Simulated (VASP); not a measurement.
A run of VASP 6.6.1 is set up as follows.

INCAR

```
ALGO = Normal ; EDIFF = 1E-6
ENCUT = 520 ; GGA = PE
ISIF = 2 ; ISMEAR = 0
LASPH = T ; LCHARG = F
LREAL = Auto ; LWAVE = F
NBANDS = 49 ; NELM = 60
PREC = Accurate ; SIGMA = 0.1
```

KPOINTS

```
k-points
0
Gamma
  10 10 2
```

File POSCAR:

```
Li6ZrN
1.0
    3.2124540149      0.0000000000      0.0000000000
    0.0000000000      3.2124540149      0.0000000000
    0.0000000000      0.0000000000     26.9959679286
Li Zr N
12 2 2
Direct
    0.0000000000      0.5000000000      0.8174605382
    0.0000000000      0.5000000000      0.6759159861
    0.5000000000      0.0000000000      0.1825394618
    0.5000000000      0.0000000000      0.3240840139
    0.5000000000      0.0000000000      0.8840748068
    0.0000000000      0.5000000000      0.1159251932
    0.5000000000      0.0000000000      0.7452994680
    0.5000000000      0.0000000000      0.6053520653
    0.5000000000      0.0000000000      0.4651347311
    0.0000000000      0.5000000000      0.3946479347
    0.0000000000      0.5000000000      0.2547005320
    0.0000000000      0.5000000000      0.5348652689
    0.5000000000      0.0000000000      0.0411772697
    0.0000000000      0.5000000000      0.9588227303
    0.5000000000      0.0000000000      0.9588908352
    0.0000000000      0.5000000000      0.0411091648
```

Potentials or basis: VASP PAW PBE potentials, release 64 (Li_sv, Zr_sv, N).

Launch:

```console
$ cat potpaw_PBE.64/Li_sv/POTCAR potpaw_PBE.64/Zr_sv/POTCAR potpaw_PBE.64/N/POTCAR > POTCAR
$ mpirun -np 1 vasp_std > vasp.out
```

What does it give for the band gap on the k mesh?

Zero (bands 35 and 36 overlap by 2.70 eV).

What does it give for the largest force?

0.012 eV/Å.

Forces in eV/Å, atoms in the order of the input:
```
Li   0.000  0.000 -0.006
Li   0.000  0.000  0.003
Li   0.000  0.000  0.006
Li   0.000  0.000 -0.003
Li   0.000  0.000 -0.010
Li   0.000  0.000  0.010
Li   0.000  0.000 -0.003
Li   0.000  0.000 -0.005
Li   0.000  0.000 -0.008
Li   0.000  0.000  0.005
Li   0.000  0.000  0.003
Li   0.000  0.000  0.008
Zr   0.000  0.000  0.012
Zr   0.000  0.000 -0.012
N    0.000  0.000  0.005
N    0.000  0.000 -0.005
```

The PBE single point behind this (16 atoms in its input) took 6.3 min of wall time on one MPI rank of Intel Xeon 6975P-C (Granite Rapids). The host was shared with other jobs, which can slow a run.
